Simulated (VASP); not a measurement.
Crystal: Al2GaAs3.

```
Al Ga As
1.0
    -1.92681    1.92681    8.17478
     1.92681   -1.92681    8.17478
     1.92681    1.92681   -8.17478
Al Ga As
2 1 3
Direct
  0.66667 0.66667 0.00000
  0.33333 0.33333 0.00000
  0.00000 0.00000 0.00000
  0.91667 0.41667 0.50000
  0.25000 0.75000 0.50000
  0.58333 0.08333 0.50000
```

```yaml
Program: VASP 6.6.1
Task: relaxation of cell and atoms
Functional: PBE
Potentials_or_basis: VASP PAW PBE potentials, release 64 (Al, Ga_d, As)
Cutoff: 500 eV
k_mesh: 6 × 6 × 6
Occupations: gaussian, width 0.1 eV
Spin: no spin polarisation
```

At the start: pressure 14.2 GPa; volume 20.23 Å³/atom.

Problem. Where does the relaxation end?

Solution. Over 5 steps the energy falls by 130.7 meV/atom and the volume is 23.59 Å³/atom (+16.6 %); space group I-4m2 (No. 119, to 0.1 Å) before and after.

Step by step:
```tsv
step	energy change (eV)	largest force (eV/Å)	pressure (GPa)	volume (Å³)
1	0.0000	0.0981	14.20	121.40
2	-0.5449	0.0686	-4.99	155.72
3	-0.7839	0.0642	0.00	141.69
4	-0.7836	0.0642	-0.20	142.11
5	-0.7842	0.0312	0.06	141.57
```

Final structure:
```
Al Ga As
1.0
    -2.02925    2.02925    8.59464
     2.02925   -2.02925    8.59464
     2.02925    2.02925   -8.59464
Al Ga As
2 1 3
Direct
  0.66662 0.66662 0.00000
  0.33338 0.33338 0.00000
  0.00000 0.00000 0.00000
  0.91631 0.41631 0.50000
  0.25000 0.75000 0.50000
  0.58369 0.08369 0.50000
```

Caveat: the volume moved by over 15 % at a fixed basis, so the end points are rough.

Run time: a run of the PBE cell relaxation behind this (6 atoms in its input) took 19 min on one MPI rank of Intel Xeon Platinum 8259CL (Skylake/Cascade Lake). The command was `mpirun -np 1 vasp_std > vasp.out`. The host was shared with other jobs, which can slow a run.
